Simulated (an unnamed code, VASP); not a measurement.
# LiAl4O: VASP beside the unnamed code

File INCAR:

```
PREC = Accurate
ENCUT = 600
EDIFF = 1E-7
ISMEAR = 0
SIGMA = 0.1
LREAL = F
LASPH = T
NELM = 80
ALGO = Normal
ISIF = 3
LWAVE = F
LCHARG = F
GGA = PE
IBRION = 2
NSW = 90
EDIFFG = -0.04
```

Contents of KPOINTS:

```
regular mesh
0
Gamma
  4 4 4
```

POSCAR

```
LiAl4O
1.0
    2.4954046200     -4.1954064600      0.0000000000
    2.4954046200      4.1954064600      0.0000000000
    0.0000000000      0.0000000000      4.0244327700
Li Al O
1 4 1
Direct
    0.0000000000      0.0000000000      0.5000000000
    0.1683408000      0.8316592000      0.0000000000
    0.8316592000      0.1683408000      0.0000000000
    0.0000000000      0.5000000000      0.5000000000
    0.5000000000      0.0000000000      0.5000000000
    0.5000000000      0.5000000000      0.0000000000
```

Input for the unnamed code:

```yaml
crystal:
  lattice:
    - [2.49540462, -4.19540646, 0.0]
    - [2.49540462, 4.19540646, 0.0]
    - [0.0, 0.0, 4.02443277]
  atoms:
    - { symbol: Li, position: [0.0, 0.0, 0.5] }
    - { symbol: Al, position: [0.1683408, 0.8316592, 0.0] }
    - { symbol: Al, position: [0.8316592, 0.1683408, 0.0] }
    - { symbol: Al, position: [0.0, 0.5, 0.5] }
    - { symbol: Al, position: [0.5, 0.0, 0.5] }
    - { symbol: O, position: [0.5, 0.5, 0.0] }
basis:
  ecutwfc: 420
kpoints:
  mp_grid: { grid: [4, 4, 4] }
hamiltonian:
  xc: pbe
scf:
  occupations: { method: gaussian, width: 0.1 }
  lower_state_search: "off"
output:
  forces: true
  stress: true
  eigenvalues: true
relax:
  adjacent_minimum: "off"
  f_tol: 0.04
  max_steps: 70
  cell: { stress_tol: 0.4 }
```

Change from the starting cell: species swapped into the TmAlNi4 type (Cmmm, No. 65).

Alike in both runs: task relaxation of cell and atoms; functional PBE; k mesh 4 × 4 × 4; occupations gaussian, width 0.1 eV; no spin polarisation.

```csv
,VASP,unnamed code
version,VASP 6.6.1,unnamed code
potentials or method,"VASP PAW PBE potentials, release 64 (Li_sv, Al, O), cutoff 600 eV","scalar-relativistic, plane waves, PAW"
valence electrons in the cell,21,21
```

|  | VASP | unnamed code | unnamed code less VASP |
| --- | --- | --- | --- |
| gap on the k mesh at the Fermi level, each at its own relaxed structure (eV) | none | none | - |
| relaxed volume (Å³/atom) | 17.73 | 20.30 | +2.566 |
| relaxed cell length with the largest relative difference (Å) | 4.886 | 5.895 | +1.0091 |

A gap of «none» marks a metal or a gap that the smearing closes. One of these differences is far larger than is usual between the two programs; its cause wasn't traced.

The k mesh is coarse, so the values compare programs but aren't converged. Noted on VASP's run: the cutoff is short for stress, so the pressure is rough; the volume moved by over 15 %.

How long it took:

|  | VASP | unnamed code |
| --- | --- | --- |
| wall time | not given | 46 s |
| run on | 1 core | 1 thread |
| processor | AMD EPYC 9R45 (Zen 5) | Intel Xeon Platinum 8488C (Sapphire Rapids) |
| launch command | `mpirun -np 1 vasp_std > vasp.out` | `dft run input.yaml --threads 1 --pin off --max-ram 2560MiB --backend cpu --events-out ev --progress --plain --runs-dir out` |

Each run was timed once on a host shared with other jobs, which can slow it. The unnamed code's time covers its whole relaxation, of 25 steps. The unnamed code was a development build.
